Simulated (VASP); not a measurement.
## TaTeS: single point with PBE

System: TaTeS, a sheet with vacuum.

```
Ta Te S
1.0
     3.47872    0.00000    0.00000
    -1.73936    3.01266    0.00000
     0.00000    0.00000   18.00000
Ta Te S
1 1 1
Direct
  0.00000 0.00000 0.48900
  0.66667 0.33333 0.59534
  0.33333 0.66667 0.40466
```

```yaml
Program: VASP 6.6.1
Task: single point
Functional: PBE
Potentials_or_basis: VASP PAW PBE potentials, release 64 (Ta_pv, Te, S)
Cutoff: 400 eV
k_mesh: 6 × 6 × 1
Occupations: gaussian, width 0.1 eV
Spin: no spin polarisation
Dipole_correction: yes
Further_INCAR_settings: ALGO = Normal; EDIFF = 1e-06; NBANDS = 18; NELMDL = -8
```

| Item | Value |
| --- | --- |
| Largest force | 1.185 eV/Å |
| Band gap on the k mesh | zero (an odd number of electrons rules out a gap without spin polarisation) |

Forces in eV/Å, atoms in the order of the input:
```
Ta   0.000  0.000 -1.185
Te   0.000  0.000  0.463
S    0.000  0.000  0.722
```

Levels at points of the mesh, in eV from the Fermi level:
```tsv
k point	band 9	band 10	band 11	band 12	band 13	band 14
(0.00, 0.00, 0.00)	-2.92	0.05	0.13	0.13	0.54	0.54
(0.50, 0.00, 0.00)	-3.37	-2.76	-1.19	-1.13	2.27	2.43
```

Run time: 30 s on 1 thread of Intel Xeon 8481C, on a shared host, peak memory 0.25 GiB.

Caveat: spin-orbit coupling is left out, which moves the levels of the heavy elements; an odd number of electrons without spin polarisation forces a metal; a magnetic or distorted state may lie lower.
